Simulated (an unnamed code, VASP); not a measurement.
Zr2TiO6 in VASP and in the unnamed code

Contents of INCAR:

```
PREC = Accurate ; ENCUT = 600
EDIFF = 1E-6 ; ISMEAR = 0
SIGMA = 0.1 ; LREAL = False
LASPH = True ; NELM = 120
ALGO = Normal ; ISIF = 2
LWAVE = False ; LCHARG = False
GGA = PE ; NBANDS = 46
GGA_COMPAT = False
```

File KPOINTS:

```
Automatic mesh
0
Gamma
  6 6 4
```

POSCAR

```
Zr2TiO6
1.0
    7.4613814920     -1.6200463354      0.0000000000
    7.4613814920      1.6200463354      0.0000000000
   -0.2320768966      0.0000000000      4.9080417420
Zr Ti O
2 1 6
Direct
    0.3390190666      0.3530768795      0.4931762218
    0.6469231205      0.6609809334      0.5068237782
    0.0877759151      0.9122240849      0.0000000000
    0.4219233668      0.4576561813      0.1869340918
    0.7687763792      0.7878040930      0.3102598087
    0.0836823027      0.1027136814      0.2854703657
    0.8972863186      0.9163176973      0.7145296343
    0.2121959070      0.2312236208      0.6897401913
    0.5423438187      0.5780766332      0.8130659082
```

Input for the unnamed code:

```yaml
crystal:
  lattice:
    - [7.461381492, -1.6200463354, 0.0]
    - [7.461381492, 1.6200463354, 0.0]
    - [-0.2320768966, 0.0, 4.908041742]
  atoms:
    - { symbol: Zr, position: [0.3390190666, 0.3530768795, 0.4931762218] }
    - { symbol: Zr, position: [0.6469231205, 0.6609809334, 0.5068237782] }
    - { symbol: Ti, position: [0.0877759151, 0.9122240849, 0.0] }
    - { symbol: O, position: [0.4219233668, 0.4576561813, 0.1869340918] }
    - { symbol: O, position: [0.7687763792, 0.787804093, 0.3102598087] }
    - { symbol: O, position: [0.0836823027, 0.1027136814, 0.2854703657] }
    - { symbol: O, position: [0.8972863186, 0.9163176973, 0.7145296343] }
    - { symbol: O, position: [0.212195907, 0.2312236208, 0.6897401913] }
    - { symbol: O, position: [0.5423438187, 0.5780766332, 0.8130659082] }
basis:
  ecutwfc: 420
kpoints:
  mp_grid: { grid: [6, 6, 4] }
hamiltonian:
  xc: pbe
scf:
  occupations: { method: gaussian, width: 0.1 }
  lower_state_search: "off"
output:
  forces: true
  stress: true
  eigenvalues: true
```

Change from the starting cell: the structure that the rattled cell fell into.

Alike in both runs: task single point; functional PBE; k mesh 6 × 6 × 4; occupations gaussian, width 0.1 eV; no spin polarisation.

```csv
,VASP,unnamed code
version,VASP 6.6.1,unnamed code
potentials or method,"VASP PAW PBE potentials, release 64 (Zr_sv, Ti_sv, O)","scalar-relativistic, plane waves, PAW"
plane-wave cutoff (eV),600,420
valence electrons in the cell,72,72
```

```csv
,VASP,unnamed code,unnamed code less VASP
gap on the k mesh at the Fermi level (eV),3.23,3.24,+0.017
least direct gap on the mesh (eV),3.26,3.28,+0.020
pressure (GPa),0.2,0.0,-0.19
"traceless stress, the component that is largest in VASP (GPa)",-0.10,0.02,+0.114
rms of the force components (eV/Å),0.030,0.002,-0.0280
```

Atom by atom the forces differ by 0.029 eV/Å (rms over components).

Time and hardware:

|  | VASP | unnamed code |
| --- | --- | --- |
| wall time | not given | 5.3 s |
| run on | 1 core | 4 threads |
| processor | virtual AMD Turin | Arm Neoverse V2 |
| launch command | `mpirun -np 1 vasp_std > vasp.out` | `dft run input.yaml --threads 4 --pin off --max-ram 8192MiB --backend cpu --events-out ev --progress --plain --runs-dir out` |

Each time is that of a single run on a host shared with other jobs, which can slow it. A run may also have computed things that aren't shown. The unnamed code was a development build.
